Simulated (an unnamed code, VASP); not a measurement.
## Two plane-wave programs on LiBr

```
CELL_PARAMETERS angstrom
0.00000 2.75065 2.75065
2.75065 0.00000 2.75065
2.75065 2.75065 0.00000
ATOMIC_POSITIONS crystal
Li 0.00000 0.00000 0.00000
Br 0.50000 0.50000 0.50000
```

Alike in both runs: task relaxation of cell and atoms; functional PBEsol; k mesh 16 × 16 × 16; occupations fermi-dirac, width 0.1 eV; no spin polarisation.

|  | VASP | unnamed code |
| --- | --- | --- |
| version | VASP 6.6.1 | unnamed code |
| potentials or method | VASP PAW PBE potentials, release 64 (Li_sv, Br) | PAW with the unnamed code's default frozen-core files, scalar-relativistic |
| plane-wave cutoff (eV) | 750 | 420 |
| valence electrons in the cell | 10 | 10 |

VASP gave:

```
relaxed volume (Å³/atom)                                                      : 19.79
relaxed length of the cell vector where the two differ most in proportion (Å) : 3.825
```

Task: What did the unnamed code give for the same quantities?

Result: Relaxed volume (Å³/atom): 19.82; relaxed length of the cell vector where the two differ most in proportion (Å): 3.827.

VASP's potentials were made for PBE, not for PBEsol.

Wall times: PBEsol relaxation in the unnamed code, 7.5 s on one thread of Intel Xeon Platinum 8488C (Sapphire Rapids). The hosts were shared with other jobs. The unnamed code was a development build.
